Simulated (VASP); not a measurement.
# WSeS in VASP: a series of runs

Runs on WSeS. Level: r2SCAN. Tasks: single point.

Everything below comes from runs of VASP 6.6.1. Logs are shortened: lines on timing, memory, paths and dates and some standing lists are left out, and cuts for length are marked.

### 1 The cell of the first run

The cell holds a slab with vacuum, 3 atoms: a = 3.214 Å, b = 3.214 Å, c = 31.035 Å, α = 90.00°, β = 90.00°, γ = 120.00°.

### 2 Single point, r2SCAN (strain -1.0%)

POSCAR

```
WSeS
1.0
    3.2142494793      0.0000000000      0.0000000000
   -1.6071247397      2.7836217032      0.0000000000
    0.0000000000      0.0000000000     31.0351730800
W S Se
1 1 1
Direct
    0.3333333333      0.6666666667      0.2918124978
    0.6666666667      0.3333333333      0.3413345283
    0.6666666667      0.3333333333      0.2368336223
```

INCAR.step1

```
ALGO = Normal
DIPOL = 0.5 0.5 0.290
EDIFF = 1E-4
ENCUT = 520
GGA = PE
IDIPOL = 3
ISMEAR = 0
LASPH = True
LCHARG = False
LDIPOL = True
LREAL = False
LWAVE = True
NBANDS = 20
NELM = 100
PREC = Accurate
SIGMA = 0.01
```

INCAR.step2

```
ALGO = Normal
DIPOL = 0.5 0.5 0.290
EDIFF = 1E-6
ENCUT = 520
IDIPOL = 3
ISIF = 2
ISMEAR = 0
ISTART = 1
LASPH = True
LCHARG = False
LDIPOL = True
LMIXTAU = True
LREAL = False
LWAVE = False
METAGGA = R2SCAN
NBANDS = 20
NELM = 100
PREC = Accurate
SIGMA = 0.01
```

KPOINTS

```
k-points
0
Gamma
  12 12 1
```

Potentials or basis: VASP PAW PBE potentials, release 64 (W_sv, S, Se).

Launch:

```bash
> cat potpaw_PBE.64/W_sv/POTCAR potpaw_PBE.64/S/POTCAR potpaw_PBE.64/Se/POTCAR > POTCAR
> cp INCAR.step1 INCAR
> mpirun -np 1 vasp_std > vasp.out
> cp INCAR.step2 INCAR
> mpirun -np 1 vasp_std > vasp.out
```

OUTCAR:

```text
EDIFF = 1E-6
   ENCUT = 520
   ISIF = 2
   ISMEAR = 0
   ISTART = 1
   LASPH = True
   LREAL = False
   METAGGA = R2SCAN
   NELM = 100
   PREC = Accurate

 ion  position               nearest neighbor table
   1  0.333  0.667  0.292-   2 2.41   2 2.41   2 2.41   3 2.52   3 2.52   3 2.52
   2  0.667  0.333  0.341-   1 2.41   1 2.41   1 2.41
   3  0.667  0.333  0.237-   1 2.52   1 2.52   1 2.52

  LATTYP: Found a hexagonal cell.
 ALAT       =     3.2142494793
 C/A-ratio  =     9.6554960279

  Lattice vectors:

 A1 = (   3.2142494793,   0.0000000000,   0.0000000000)
 A2 = (  -1.6071247397,   2.7836217032,   0.0000000000)
 A3 = (   0.0000000000,   0.0000000000,  31.0351730800)

Analysis of symmetry for initial positions (statically):
=====================================================================
 Subroutine PRICEL returns:
 Original cell was already a primitive cell.

 Routine SETGRP: Setting up the symmetry group for a
 hexagonal supercell.

 Subroutine GETGRP returns: Found  6 space group operations
 (whereof  6 operations were pure point group operations)
 out of a pool of 24 trial point group operations.

The static configuration has the point symmetry C_3v.

Analysis of symmetry for dynamics (positions and initial velocities):
=====================================================================
 Subroutine PRICEL returns:
 Original cell was already a primitive cell.

 Routine SETGRP: Setting up the symmetry group for a
 hexagonal supercell.

 Subroutine GETGRP returns: Found  6 space group operations
 (whereof  6 operations were pure point group operations)
 out of a pool of 24 trial point group operations.

The dynamic configuration has the point symmetry C_3v.

 Subroutine INISYM returns: Found  6 space group operations
 (whereof  6 operations are pure point group operations),
 and found     1 'primitive' translations

----------------------------------------------------------------------------------------

                                     Primitive cell

  volume of cell :     277.6796

  direct lattice vectors                    reciprocal lattice vectors
     3.214249479  0.000000000  0.000000000     0.311114618  0.179622109  0.000000000
    -1.607124740  2.783621703  0.000000000     0.000000000  0.359244217  0.000000000
     0.000000000  0.000000000 31.035173080     0.000000000  0.000000000  0.032221505

  length of vectors
     3.214249479  3.214249479 31.035173080     0.359244217  0.359244217  0.032221505

[... 81 lines left out ...]
   NFREE  =      0    steps in history (QN), initial steepest desc. (CG)
   ISIF   =      2    stress and relaxation
   ISYM   =      2    0-nonsym 1-usesym 2-fastsym
   POTIM  = 0.5000    time-step for ionic-motion
   TEBEG  =    0.0;   TEEND  =   0.0 temperature during run
   PSTRESS=    0.0 pullay stress
   NELECT =      26.0000    total number of electrons
   NUPDOWN=      -1.0000    fix difference up-down
   EMIN   =  10.00;   EMAX   =-10.00  energy-range for DOS
   EFERMI =   0.00;   METHOD = LEGACY
   ISMEAR =     0;   SIGMA  =   0.01  broadening in eV -4-tet -1-fermi 0-gaus
   EFERMI_NEDOS =   21; number of points for ismear=-14 and -15
   IALGO  =     38    algorithm
   IMIX   =      4    mixing-type and parameters
     AMIX     =   0.40;   BMIX     =  1.00
     AMIX_MAG =   1.60;   BMIX_MAG =  1.00
  volume/ion in A,a.u.               =      92.56       624.62
  Fermi-wavevector in a.u.,A,eV,Ry     =   0.743392  1.404807  7.519013  0.552632
  Thomas-Fermi vector in A             =   1.838497
   LORBIT       =      0    0 simple, 1 ext, 2 COOP (PROOUT), +10 PAW based schemes
   METAGGA = R2SCAN    functional components
   LHFCALC =     F    Hartree Fock is set to
   AEXX    =    0.0000 exact exchange contribution
   IVDW    =     0    specifies the selected vdW correction
   LEPSILON=     F    determine dielectric tensor
   LRPA    =     F    only Hartree local field effects (RPA)
 non-spin polarized calculation
 Gauss-broadening in eV      SIGMA  =   0.01
  energy-cutoff  :      520.00
  volume of cell :      277.68
 maximum number of plane-waves:      7584
 NGX is ok and might be reduce to    24
   NGX = 11   NGY = 11   NGZ =115

 number of electron      26.0000006 magnetization

 dipolmoment           0.000000      0.000000      0.034615 electrons x Angstroem

 Free energy of the ion-electron system (eV)
  ---------------------------------------------------
  ext. energy  EPLUGINS =         0.00000000
  ---------------------------------------------------
  free energy    TOTEN  =       -75.85050095 eV

  energy without entropy =      -75.85050095  energy(sigma->0) =      -75.85050095

 E-fermi :  -3.0950     XC(G=0):  -2.5851

 val. band max:       -3.1789762040   @ k =   0.3333   0.3333   0.0000
 cond. band min:      -1.2408310021   @ k =   0.3333   0.3333   0.0000
 fundamental gap:      1.9381452019
 Fermi energy:        -3.0950214052

 k-point     1 :       0.0000    0.0000    0.0000
  band No.  band energies     occupation
      1     -79.0964      2.00000
      2     -42.7065      2.00000
      3     -42.5402      2.00000
      4     -42.5402      2.00000
      5     -18.7371      2.00000
      6     -17.1489      2.00000
[... 426 lines left out ...]
     19       4.0698      0.00000
     20       6.6033      0.00000

------------------------ aborting loop because EDIFF is reached ----------------------------------------

 vacuum level on the upper side and lower side of the slab       (xc-potential included)         0.339        -0.350

  FORCE on cell =-STRESS in cart. coord.  units (eV):
  Direction    XX          YY          ZZ          XY          YZ          ZX
  --------------------------------------------------------------------------------------
  -------------------------------------------------------------------------------------
  Total        1.0953380      1.0953380      0.0997489     -0.0000000      0.0000000      0.0000000
  in kB        6.3199666      6.3199666      0.5755387     -0.0000000      0.0000000      0.0000000
  external PRESSURE =       4.4051573 kB  Pullay stress =       0.0000000 kB

 VOLUME and BASIS-vectors are now :
 -----------------------------------------------------------------------------
  energy-cutoff  :      520.00
  volume of cell :      277.68
      direct lattice vectors                 reciprocal lattice vectors
     3.214249479  0.000000000  0.000000000     0.311114618  0.179622109  0.000000000
    -1.607124740  2.783621703  0.000000000     0.000000000  0.359244217  0.000000000
     0.000000000  0.000000000 31.035173080     0.000000000  0.000000000  0.032221505

 POSITION                                       TOTAL-FORCE (eV/Angst)
 -----------------------------------------------------------------------------------
     -0.00000      1.85575      9.05645         0.000000      0.000000      0.027460
      1.60712      0.92787     10.59338         0.000000     -0.000000      0.022098
      1.60712      0.92787      7.35017        -0.000000      0.000000     -0.049559
 -----------------------------------------------------------------------------------
    total drift:                                0.000000     -0.000000      0.001725

  FREE ENERGIE OF THE ION-ELECTRON SYSTEM (eV)
  ---------------------------------------------------
  free  energy   TOTEN  =       -75.8505009460 eV

  energy  without entropy=      -75.8505009460  energy(sigma->0) =      -75.85050095

 vacuum level on the upper side and lower side of the slab         2.760         2.059
```

Wall time 18 min (1 thread of Intel Xeon 8259CL, shared host); peak memory 0.47 GiB.

What came out:

```
Free energy            : -75.8505 eV
Largest force          : 0.050 eV/Å
Band gap on the k mesh : 1.94 eV
```

Forces in eV/Å, atoms in the order of the input:
```
W    0.000  0.000  0.027
S    0.000  0.000  0.022
Se   0.000  0.000 -0.050
```

Caveat: the cell differs from its parent crystal (strain -1.0%); the PAW data sets were made with another functional, which shifts forces and pressure a little; spin-orbit coupling is left out, which moves the levels of the heavy elements.

### 3 Single point, r2SCAN (uniaxial y strain -1.5%)

POSCAR

```
WSeS
1.0
    3.2467166458      0.0000000000      0.0000000000
   -1.6233583229      2.7695630077      0.0000000000
    0.0000000000      0.0000000000     31.0351730800
W S Se
1 1 1
Direct
    0.3327289715      0.6654579429      0.2918105207
    0.6670114989      0.3340229977      0.3412410243
    0.6669261963      0.3338523927      0.2369291035
```

INCAR.step1

```
ALGO     = Normal         # electronic algorithm
DIPOL    = 0.5 0.5 0.290
EDIFF    = 1E-4           # SCF threshold, eV
ENCUT    = 520            # plane-wave cutoff, eV
GGA      = PE             # functional
IDIPOL   = 3            
ISMEAR   = 0              # smearing method
LASPH    = True           # aspherical terms in the spheres
LCHARG   = False          # write CHGCAR
LDIPOL   = True         
LREAL    = False          # projectors in reciprocal space
LWAVE    = True           # write WAVECAR
NBANDS   = 20             # bands
NELM     = 60             # most SCF steps
PREC     = Accurate       # precision mode
SIGMA    = 0.01           # smearing width, eV
```

INCAR.step2

```
ALGO     = Normal         # electronic algorithm
DIPOL    = 0.5 0.5 0.290
EDIFF    = 1E-6           # SCF threshold, eV
ENCUT    = 520            # plane-wave cutoff, eV
IDIPOL   = 3            
ISIF     = 2              # what is computed and relaxed
ISMEAR   = 0              # smearing method
ISTART   = 1            
LASPH    = True           # aspherical terms in the spheres
LCHARG   = False          # write CHGCAR
LDIPOL   = True         
LMIXTAU  = True         
LREAL    = False          # projectors in reciprocal space
LWAVE    = False          # write WAVECAR
METAGGA  = R2SCAN         # meta-GGA
NBANDS   = 20             # bands
NELM     = 60             # most SCF steps
PREC     = Accurate       # precision mode
SIGMA    = 0.01           # smearing width, eV
```

KPOINTS is that of step 2.

Potentials or basis: VASP PAW PBE potentials, release 64 (W_sv, S, Se).

Launch:

```bash
> cat potpaw_PBE.64/W_sv/POTCAR potpaw_PBE.64/S/POTCAR potpaw_PBE.64/Se/POTCAR > POTCAR
> cp INCAR.step1 INCAR
> mpirun -np 1 vasp_std > vasp.out
> cp INCAR.step2 INCAR
> mpirun -np 1 vasp_std > vasp.out
```

OUTCAR:

```text
EDIFF = 1E-6
   ENCUT = 520
   ISIF = 2
   ISMEAR = 0
   ISTART = 1
   LASPH = True
   LREAL = False
   METAGGA = R2SCAN
   NELM = 60
   PREC = Accurate

 ion  position               nearest neighbor table
   1  0.333  0.665  0.292-   2 2.40   2 2.41   2 2.41   3 2.52   3 2.53   3 2.53
   2  0.667  0.334  0.341-   1 2.40   1 2.41   1 2.41
   3  0.667  0.334  0.237-   1 2.52   1 2.53   1 2.53

  Warning from LATTYP: Monoclinic adjustment (A1->A3, A2->A1, A3->A2)!
  LATTYP: Found a base centered orthorhombic cell.
 ALAT       =     3.2467166458
 B/A-ratio  =     1.7060700454
 C/A-ratio  =     9.5589410675

  Lattice vectors:

 A1 = (   1.6233583229,  -2.7695630077,   0.0000000000)
 A2 = (   1.6233583229,   2.7695630077,   0.0000000000)
 A3 = (   0.0000000000,   0.0000000000,  31.0351730800)

Analysis of symmetry for initial positions (statically):
=====================================================================
 Subroutine PRICEL returns:
 Original cell was already a primitive cell.

 Routine SETGRP: Setting up the symmetry group for a
[... 174 lines left out ...]
 val. band max:       -3.1980158871   @ k =   0.3333   0.3333   0.0000
 cond. band min:      -1.2972749116   @ k =   0.3333   0.3333   0.0000
 fundamental gap:      1.9007409755
 Fermi energy:        -3.1173970553

 k-point     1 :       0.0000    0.0000    0.0000
  band No.  band energies     occupation
      1     -79.1252      2.00000
      2     -42.7294      2.00000
      3     -42.5849      2.00000
      4     -42.5586      2.00000
      5     -18.7318      2.00000
      6     -17.1421      2.00000
[... 541 lines left out ...]
     19       5.5994      0.00000
     20       6.1904      0.00000

 [... further k-points ...]

------------------------ aborting loop because EDIFF is reached ----------------------------------------

 vacuum level on the upper side and lower side of the slab       (xc-potential included)         0.340        -0.346

  FORCE on cell =-STRESS in cart. coord.  units (eV):
  Direction    XX          YY          ZZ          XY          YZ          ZX
  --------------------------------------------------------------------------------------
  -------------------------------------------------------------------------------------
  Total        0.3554390      1.3503289      0.0975127      0.0000000     -0.0006505      0.0000000
  in kB        2.0406375      7.7524743      0.5598373      0.0000000     -0.0037347      0.0000000
  external PRESSURE =       3.4509830 kB  Pullay stress =       0.0000000 kB

 VOLUME and BASIS-vectors are now :
 -----------------------------------------------------------------------------
  energy-cutoff  :      520.00
  volume of cell :      279.07
      direct lattice vectors                 reciprocal lattice vectors
     3.246716646  0.000000000  0.000000000     0.308003472  0.180533896  0.000000000
    -1.623358323  2.769563008  0.000000000     0.000000000  0.361067792  0.000000000
     0.000000000  0.000000000 31.035173080     0.000000000  0.000000000  0.032221505

 POSITION                                       TOTAL-FORCE (eV/Angst)
 -----------------------------------------------------------------------------------
      0.00000      1.84303      9.05639         0.000000     -0.000660      0.028439
      1.62336      0.92510     10.59047         0.000000      0.000116      0.021092
      1.62336      0.92463      7.35314        -0.000000      0.000545     -0.049531
 -----------------------------------------------------------------------------------
    total drift:                                0.000000      0.000110      0.001773

  FREE ENERGIE OF THE ION-ELECTRON SYSTEM (eV)
  ---------------------------------------------------
  free  energy   TOTEN  =       -75.8514328486 eV

  energy  without entropy=      -75.8514328486  energy(sigma->0) =      -75.85143285

 vacuum level on the upper side and lower side of the slab         2.746         2.048
```

OUTCAR.step1:

```text
EDIFF = 1E-4
   ENCUT = 520
   GGA = PE
   ISMEAR = 0
   LASPH = True
   LREAL = False
   NELM = 60
   PREC = Accurate

 ion  position               nearest neighbor table
[... 779 lines left out ...]
      1.62336      0.92510     10.59047         0.000000      0.006795      0.273783
      1.62336      0.92463      7.35314         0.000000      0.007955     -0.414082
 -----------------------------------------------------------------------------------
    total drift:                               -0.000001      0.000394     -0.005316

  FREE ENERGIE OF THE ION-ELECTRON SYSTEM (eV)
  ---------------------------------------------------
  free  energy   TOTEN  =       -22.5988280223 eV

  energy  without entropy=      -22.5988280223  energy(sigma->0) =      -22.59882802

 vacuum level on the upper side and lower side of the slab         2.084         1.600
```

Run time: 29 min. Hardware: 1 thread of Intel Xeon 8259CL, shared host; peak memory 0.59 GiB.

Results:

```yaml
Free_energy: -75.8514 eV
Largest_force: 0.050 eV/Å
Band_gap_on_the_k_mesh: 1.90 eV
```

Forces in eV/Å, atoms in the order of the input:
```
W    0.000 -0.001  0.028
S    0.000  0.000  0.021
Se   0.000  0.001 -0.050
```

Levels at points of the mesh, in eV from the valence-band top:
```tsv
k point	band 11	band 12	band 13	band 14	band 15	band 16
(0.00, 0.00, 0.00)	-1.42	-1.29	-0.10	3.11	3.21	3.32
(0.50, 0.00, 0.00)	-2.33	-1.05	-1.01	2.86	3.23	4.25
(0.00, 0.50, 0.00)	-2.27	-1.23	-0.93	2.90	3.23	4.21
```

Caveat: the cell differs from its parent crystal (uniaxial y strain -1.5%); the PAW data sets were made with another functional, which shifts forces and pressure a little; spin-orbit coupling is left out, which moves the levels of the heavy elements.
